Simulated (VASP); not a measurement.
A run of VASP 6.6.1 is set up as follows.

Contents of INCAR:

```
SYSTEM = Mg
PREC = Accurate ; ENCUT = 520
EDIFF = 1E-6 ; ISMEAR = -1
SIGMA = 0.08 ; LREAL = .False.
LASPH = .True. ; NELM = 100
ALGO = Normal ; ISIF = 2
LWAVE = .False. ; LCHARG = .False.
GGA = CA ; NBANDS = 9
```

KPOINTS

```
Automatic mesh
0
Gamma
  12 12 12
  0 0 0
```

The input POSCAR:

```
Mg
1.0
    0.0000000000      3.3484686747      3.3484686747
    3.3484686747      0.0000000000      3.3484686747
    3.3484686747      3.3484686747      0.0000000000
Mg
2
Direct
   -0.1250000000     -0.1250000000     -0.1250000000
    0.1250000000      0.1250000000      0.1250000000
```

Potentials or basis: VASP PAW LDA potentials, release 64 (Mg).

Command:

```console
$ cat potpaw_LDA.64/Mg/POTCAR > POTCAR
$ mpirun -np 1 vasp_std > vasp.out
```

**Question.** Estimate the pressure.

**Answer.** -0.1 GPa.

**Question.** Estimate the band gap on the k mesh.

**Answer.** Zero (bands 2 and 3 overlap by 3.85 eV).

Time and hardware: the LDA single point behind this (2 atoms in its input) needed 22 s (wall time) on one MPI rank of Intel Xeon 8481C. The host was shared with other jobs, which can slow a run.
